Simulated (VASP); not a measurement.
A run of VASP 6.6.1 is set up as follows.

INCAR

```
PREC     = Accurate       # precision mode
ENCUT    = 520            # plane-wave cutoff, eV
EDIFF    = 1E-6           # SCF threshold, eV
ISMEAR   = -1             # smearing method
SIGMA    = 0.1            # smearing width, eV
LREAL    = F              # projectors in reciprocal space
LASPH    = T              # aspherical terms in the spheres
NELM     = 80             # most SCF steps
ALGO     = Normal         # electronic algorithm
ISIF     = 2              # what is computed and relaxed
LWAVE    = F              # write WAVECAR
LCHARG   = F              # write CHGCAR
GGA      = PE             # functional
NBANDS   = 26             # bands
```

Contents of KPOINTS:

```
regular mesh
0
Gamma
  14 14 4
```

File POSCAR:

```
Co
1.0
    2.4488855840      0.0000000000      0.0000000000
   -1.2244427920      2.1207971267      0.0000000000
    0.0000000000      0.0000000000      7.9717265137
Co
4
Direct
    0.0000000000      1.0000000000      1.0000000000
    0.0000000000      1.0000000000      0.5000000000
    0.3333333333      0.6666666667      0.2500000000
    0.6666666667      0.3333333333      0.7500000000
```

Potentials or basis: VASP PAW PBE potentials, release 64 (Co).

Command:

```sh
$ cat potpaw_PBE.64/Co/POTCAR > POTCAR
$ mpirun -np 1 vasp_std > vasp.out
```

**Question.** Predict the band gap on the k mesh.

**Answer.** Zero (band 18 reaches 11.31 eV, above the bottom of band 19 at 10.13 eV).

**Question.** Predict the pressure.

**Answer.** -0.9 GPa.

Caveat: the run has no spin polarisation. Spin polarisation is off, so any magnetic state and its effect on volume and gap are missing.

Timing: the PBE single point behind this (4 atoms in its input) took 86 s (wall time) on one MPI rank of AMD EPYC 7R13. The host was shared with other jobs.
